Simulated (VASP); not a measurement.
# K3Pd (Pmm2) in VASP: relaxation of the atoms with PBEsol

Aim: the relaxation of the atoms of K3Pd with PBEsol.

Everything below comes from runs of VASP 6.6.1. Logs are shortened: lines on timing, memory, paths and dates and some standing lists are left out, and cuts for length are marked.

### 1 The cell of the first run

Symmetry: Pmm2, No. 25, orthorhombic system. The conventional cell has a = 5.445 Å, b = 5.445 Å, c = 5.445 Å, α = 90.00°, β = 90.00°, γ = 90.00°. Within 5.0 Å of K (site symmetry mm2) lie 8 K at 3.78 to 3.92 Å and 4 Pd at 3.85 Å. Within 5.1 Å of K (site symmetry mm2) lie 8 K at 3.85 Å and 4 Pd at 3.85 Å. K (site symmetry mm2) has 8 K at 3.78 to 3.92 Å and 4 Pd at 3.78 to 3.92 Å within 5.0 Å. Within 5.0 Å of Pd (site symmetry mm2) lie 12 K at 3.78 to 3.92 Å.

### 2 Relaxation of the atoms, PBEsol

File INCAR:

```
  ALGO = Normal
  EDIFF = 1E-6
  EDIFFG = -0.01
  ENCUT = 520
  GGA = PS
  IBRION = 2
  ISIF = 2
  ISMEAR = -1
  LASPH = T
  LCHARG = F
  LREAL = F
  LWAVE = F
  NELM = 60
  NSW = 80
  PREC = Accurate
  SIGMA = 0.1
```

File KPOINTS:

```
k-points
0
Gamma
  4 4 4
```

File POSCAR:

```
K3Pd
1.0
    5.4450130000      0.0000000000      0.0000000000
    0.0000000000      5.4450130000      0.0000000000
    0.0000000000      0.0000000000      5.4450130000
K Pd
3 1
Selective dynamics
Direct
    0.5000000000      0.5000000000      0.0000000000  T T T
    0.5000000000      0.0000000000      0.5000000000  T T T
    0.0000000000      0.5000000000      0.5183650000  T T T
    0.0000000000      0.0000000000      0.0000000000  F F F
```

Potentials or basis: VASP PAW PBE potentials, release 64 (K_sv, Pd).

The run is started by

```console
$ cat potpaw_PBE.64/K_sv/POTCAR potpaw_PBE.64/Pd/POTCAR > POTCAR
$ mpirun -np 1 vasp_std > vasp.out
```

OUTCAR:

```text
EDIFF = 1E-6
   EDIFFG = -0.01
   ENCUT = 520
   GGA = PS
   IBRION = 2
   ISIF = 2
   ISMEAR = -1
   LASPH = T
   LREAL = F
   NELM = 60
   NSW = 80
   PREC = Accurate

 ion  position               nearest neighbor table
   1  0.500  0.500  0.000-   3 3.78   3 3.78
   2  0.500  0.000  0.500-
   3  0.000  0.500  0.518-   1 3.78   1 3.78
   4  0.000  0.000  0.000-

  LATTYP: Found a simple cubic cell.
 ALAT       =     5.4450130000

  Lattice vectors:

 A1 = (   5.4450130000,   0.0000000000,   0.0000000000)
 A2 = (   0.0000000000,   5.4450130000,   0.0000000000)
 A3 = (   0.0000000000,   0.0000000000,   5.4450130000)

Analysis of symmetry for initial positions (statically):
=====================================================================
 Subroutine PRICEL returns:
 Original cell was already a primitive cell.

 Routine SETGRP: Setting up the symmetry group for a
 simple cubic supercell.

 Subroutine GETGRP returns: Found  4 space group operations
 (whereof  4 operations were pure point group operations)
 out of a pool of 48 trial point group operations.

The static configuration has the point symmetry C_2v.

Analysis of symmetry for dynamics (positions and initial velocities):
=====================================================================
 Subroutine PRICEL returns:
 Original cell was already a primitive cell.

 Routine SETGRP: Setting up the symmetry group for a
 simple cubic supercell.

 Subroutine GETGRP returns: Found  4 space group operations
 (whereof  4 operations were pure point group operations)
 out of a pool of 48 trial point group operations.

The dynamic configuration has the point symmetry C_2v.

Analysis of constrained symmetry for selective dynamics:
=====================================================================
 Subroutine PRICEL returns:
 Original cell was already a primitive cell.

 Routine SETGRP: Setting up the symmetry group for a
 simple cubic supercell.

 Subroutine GETGRP returns: Found  4 space group operations
 (whereof  4 operations were pure point group operations)
 out of a pool of 48 trial point group operations.

The constrained configuration has the point symmetry C_2v.

 Subroutine INISYM returns: Found  4 space group operations
 (whereof  4 operations are pure point group operations),
 and found     1 'primitive' translations

----------------------------------------------------------------------------------------

                                     Primitive cell

  volume of cell :     161.4347

  direct lattice vectors                    reciprocal lattice vectors
     5.445013000  0.000000000  0.000000000     0.183654291  0.000000000  0.000000000
     0.000000000  5.445013000  0.000000000     0.000000000  0.183654291  0.000000000
     0.000000000  0.000000000  5.445013000     0.000000000  0.000000000  0.183654291

  length of vectors
     5.445013000  5.445013000  5.445013000     0.183654291  0.183654291  0.183654291

  position of ions in fractional coordinates (direct lattice)
     0.500000000  0.500000000  0.000000000
     0.500000000  0.000000000  0.500000000
     0.000000000  0.500000000  0.518365000
     0.000000000  0.000000000  0.000000000

  ion indices of the primitive-cell ions
   primitive index   ion index
                 1           1
                 2           2
                 3           3
                 4           4

----------------------------------------------------------------------------------------

 KPOINTS: k-points

Automatic generation of k-mesh.
 Grid dimensions read from file:
 generate k-points for:    4    4    4

 Generating k-lattice:

  Cartesian coordinates                     Fractional coordinates (reciprocal lattice)
     0.045913573  0.000000000  0.000000000     0.250000000  0.000000000  0.000000000
     0.000000000  0.045913573  0.000000000     0.000000000  0.250000000  0.000000000
     0.000000000  0.000000000  0.045913573     0.000000000  0.000000000  0.250000000

  Length of vectors
     0.045913573  0.045913573  0.045913573

  Shift w.r.t. Gamma in fractional coordinates (k-lattice)
     0.000000000  0.000000000  0.000000000

 Subroutine IBZKPT returns following result:
 ===========================================

 Found     27 irreducible k-points:

 Following reciprocal coordinates:
            Coordinates               Weight
  0.000000  0.000000  0.000000      1.000000
  0.250000  0.000000  0.000000      2.000000
  0.000000  0.250000  0.000000      2.000000
  0.000000  0.000000  0.250000      2.000000
  0.500000  0.000000  0.000000      1.000000
  0.000000  0.500000  0.000000      1.000000
[... 16 lines left out ...]
  0.250000  0.250000  0.500000      4.000000
  0.500000  0.500000  0.250000      2.000000
 [... further k-points ...]
   k-points           NKPTS =     27   k-points in BZ     NKDIM =     27   number of bands    NBANDS=     22
   number of dos      NEDOS =    301   number of ions     NIONS =      4
   total plane-waves  NPLWV =  64000
   dimension x,y,z NGX =    40 NGY =   40 NGZ =   40
   dimension x,y,z NGXF=    80 NGYF=   80 NGZF=   80
   ions per type =               3   1
   NGX,Y,Z   is equivalent  to a cutoff of  12.21, 12.21, 12.21 a.u.
   NGXF,Y,Z  is equivalent  to a cutoff of  24.43, 24.43, 24.43 a.u.
 SYSTEM =  unknown system
   PREC   = accura    normal or accurate (medium, high low for compatibility)
   ISTART =      0    job   : 0-new  1-cont  2-samecut
   ICHARG =      2    charge: 1-file 2-atom 10-const
   ISPIN  =      1    spin polarized calculation?
   LNONCOLLINEAR =      F non collinear calculations
   LSORBIT =      F    spin-orbit coupling
   LASPH  =      T    aspherical Exc in radial PAW
   ENCUT  =  520.0 eV  38.22 Ry    6.18 a.u.  10.12 10.12 10.12*2*pi/ulx,y,z
   NELM   =     60;   NELMIN=  2; NELMDL= -5     # of ELM steps
   EDIFF  = 0.1E-05   stopping-criterion for ELM
   LREAL  =      F    real-space projection
   EDIFFG = -.1E-01   stopping-criterion for IOM
   NSW    =     80    number of steps for IOM
   IBRION =      2    ionic relax: 0-MD 1-quasi-New 2-CG
   NFREE  =      1    steps in history (QN), initial steepest desc. (CG)
   ISIF   =      2    stress and relaxation
   ISYM   =      2    0-nonsym 1-usesym 2-fastsym
   POTIM  = 0.5000    time-step for ionic-motion
   TEBEG  =    0.0;   TEEND  =   0.0 temperature during run
   PSTRESS=    0.0 pullay stress
   NELECT =      37.0000    total number of electrons
   NUPDOWN=      -1.0000    fix difference up-down
   EMIN   =  10.00;   EMAX   =-10.00  energy-range for DOS
   EFERMI =   0.00;   METHOD = LEGACY
   ISMEAR =    -1;   SIGMA  =   0.10  broadening in eV -4-tet -1-fermi 0-gaus
   EFERMI_NEDOS =   21; number of points for ismear=-14 and -15
   IALGO  =     38    algorithm
   IMIX   =      4    mixing-type and parameters
     AMIX     =   0.40;   BMIX     =  1.00
     AMIX_MAG =   1.60;   BMIX_MAG =  1.00
  volume/ion in A,a.u.               =      40.36       272.35
  Fermi-wavevector in a.u.,A,eV,Ry     =   1.001866  1.893253 13.656662  1.003736
  Thomas-Fermi vector in A             =   2.134316
   LORBIT       =      0    0 simple, 1 ext, 2 COOP (PROOUT), +10 PAW based schemes
   GGA     = PS    functional components
   LHFCALC =     F    Hartree Fock is set to
   AEXX    =    0.0000 exact exchange contribution
   IVDW    =     0    specifies the selected vdW correction
   LEPSILON=     F    determine dielectric tensor
   LRPA    =     F    only Hartree local field effects (RPA)
 conjugate gradient relaxation of ions
 non-spin polarized calculation
  energy-cutoff  :      520.00
  volume of cell :      161.43
 maximum number of plane-waves:      4385
   NGX = 21   NGY = 21   NGZ = 21

--------------------------------------- Ionic step        1  -------------------------------------------

 number of electron      37.0000012 magnetization

 Free energy of the ion-electron system (eV)
  ---------------------------------------------------
  ext. energy  EPLUGINS =         0.00000000
  ---------------------------------------------------
  free energy    TOTEN  =        -8.23206052 eV

  energy without entropy =       -8.16829103  energy(sigma->0) =       -8.20017578

------------------------ aborting loop because EDIFF is reached ----------------------------------------

  FORCE on cell =-STRESS in cart. coord.  units (eV):
  Direction    XX          YY          ZZ          XY          YZ          ZX
  --------------------------------------------------------------------------------------
  -------------------------------------------------------------------------------------
  Total       -0.7467677     -0.7539824     -0.7417674      0.0000000      0.0000000      0.0000000
  in kB       -7.4113849     -7.4829873     -7.3617589      0.0000000      0.0000000      0.0000000
  external PRESSURE =      -7.4187104 kB  Pullay stress =       0.0000000 kB

 VOLUME and BASIS-vectors are now :
 -----------------------------------------------------------------------------
  energy-cutoff  :      520.00
  volume of cell :      161.43
      direct lattice vectors                 reciprocal lattice vectors
     5.445013000  0.000000000  0.000000000     0.183654291  0.000000000  0.000000000
     0.000000000  5.445013000  0.000000000     0.000000000  0.183654291  0.000000000
     0.000000000  0.000000000  5.445013000     0.000000000  0.000000000  0.183654291
[... 115 lines left out ...]
 POSITION                                       TOTAL-FORCE (eV/Angst)
 -----------------------------------------------------------------------------------
      2.72251      2.72251      0.03281         0.000000      0.000000     -0.006346
      2.72251      0.00000      2.71312         0.000000      0.000000      0.010317
      0.00000      2.72251      2.80516         0.000000      0.000000     -0.004531
      0.00000      0.00000      0.00000         0.000000      0.000000      0.000560
 -----------------------------------------------------------------------------------
    total drift:                                0.000000      0.000000     -0.001248

  FREE ENERGIE OF THE ION-ELECTRON SYSTEM (eV)
  ---------------------------------------------------
  free  energy   TOTEN  =        -8.2335102062 eV

  energy  without entropy=       -8.1697499189  energy(sigma->0) =       -8.20163006

--------------------------------------- Ionic step        5  -------------------------------------------

 number of electron      37.0000011 magnetization

 Free energy of the ion-electron system (eV)
  ---------------------------------------------------
  ext. energy  EPLUGINS =         0.00000000
  ---------------------------------------------------
  free energy    TOTEN  =        -8.23351185 eV

  energy without entropy =       -8.16975098  energy(sigma->0) =       -8.20163142

 E-fermi :   1.1419     XC(G=0):  -7.4868

 val. band max:        0.9503455874   @ k =   0.2500   0.2500   0.5000
 cond. band min:       1.1850980203   @ k =   0.0000   0.2500   0.0000
 fundamental gap:      0.2347524329
 Fermi energy:         1.1419400941

 k-point     1 :       0.0000    0.0000    0.0000
  band No.  band energies     occupation
      1     -30.4350      2.00000
      2     -30.3827      2.00000
      3     -30.3807      2.00000
      4     -14.1647      2.00000
      5     -14.1637      2.00000
      6     -14.1630      2.00000
[... 14 lines left out ...]
     21       3.8703      0.00000
     22       3.8706      0.00000
[... 552 lines left out ...]
  band No.  band energies     occupation
      1     -30.4010      2.00000
      2     -30.3991      2.00000
      3     -30.3973      2.00000
      4     -14.2929      2.00000
      5     -14.0511      2.00000
      6     -14.0136      2.00000
[... 14 lines left out ...]
     21       1.9716      0.00050
     22       3.1278      0.00000

 [... further k-points ...]

------------------------ aborting loop because EDIFF is reached ----------------------------------------

  FORCE on cell =-STRESS in cart. coord.  units (eV):
  Direction    XX          YY          ZZ          XY          YZ          ZX
  --------------------------------------------------------------------------------------
  -------------------------------------------------------------------------------------
  Total       -0.7601305     -0.7575677     -0.7501408      0.0000000      0.0000000      0.0000000
  in kB       -7.5440048     -7.5185701     -7.4448615      0.0000000      0.0000000      0.0000000
  external PRESSURE =      -7.5024788 kB  Pullay stress =       0.0000000 kB

 VOLUME and BASIS-vectors are now :
 -----------------------------------------------------------------------------
  energy-cutoff  :      520.00
  volume of cell :      161.43
      direct lattice vectors                 reciprocal lattice vectors
     5.445013000  0.000000000  0.000000000     0.183654291  0.000000000  0.000000000
     0.000000000  5.445013000  0.000000000     0.000000000  0.183654291  0.000000000
     0.000000000  0.000000000  5.445013000     0.000000000  0.000000000  0.183654291

 POSITION                                       TOTAL-FORCE (eV/Angst)
 -----------------------------------------------------------------------------------
      2.72251      2.72251      0.03051         0.000000      0.000000      0.000580
      2.72251      0.00000      2.71378         0.000000      0.000000      0.007701
      0.00000      2.72251      2.80637         0.000000      0.000000     -0.007560
      0.00000      0.00000      0.00000         0.000000      0.000000     -0.000721
 -----------------------------------------------------------------------------------
    total drift:                               -0.000000      0.000000     -0.000251

  FREE ENERGIE OF THE ION-ELECTRON SYSTEM (eV)
  ---------------------------------------------------
  free  energy   TOTEN  =        -8.2335118516 eV

  energy  without entropy=       -8.1697509838  energy(sigma->0) =       -8.20163142

 reached required accuracy - stopping structural energy minimisation
```

Wall time 3.2 min (1 thread of Intel Xeon Platinum 8259CL at 2.50GHz (Skylake/Cascade Lake), shared host); peak memory 0.29 GiB.

What came out:

- Free energy: -8.2335 eV
- Energy gained by relaxing: 0.4 meV/atom
- Ionic steps: 5
- Pressure after relaxing: -0.8 GPa
- Band gap on the k mesh: zero (an odd number of electrons rules out a gap without spin polarisation)

Step by step:
| step | energy change (eV) | largest force on free atoms (eV/Å) | pressure (GPa) |
| --- | --- | --- | --- |
| 1 | 0.0000 | 0.0680 | -0.74 |
| 2 | -0.0003 | 0.0609 | -0.75 |
| 3 | -0.0010 | 0.0380 | -0.75 |
| 4 | -0.0014 | 0.0103 | -0.75 |
| 5 | -0.0015 | 0.0077 | -0.75 |

Final structure:
```cif
data_structure
_symmetry_space_group_name_H-M 'P 1'
_symmetry_Int_Tables_number 1
_cell_length_a 5.4450
_cell_length_b 5.4450
_cell_length_c 5.4450
_cell_angle_alpha 90.000
_cell_angle_beta 90.000
_cell_angle_gamma 90.000
_cell_volume 161.43
loop_
_atom_site_label
_atom_site_type_symbol
_atom_site_fract_x
_atom_site_fract_y
_atom_site_fract_z
_atom_site_occupancy
K1 K 0.50000 0.50000 0.00560 1
K2 K 0.50000 0.00000 0.49840 1
K3 K 0.00000 0.50000 0.51540 1
Pd1 Pd 0.00000 0.00000 0.00000 1
```

Caveat: the PAW data sets were made with another functional, which shifts forces and pressure a little.

The gap in the log of VASP goes by the Fermi energy; the results here count the filled bands.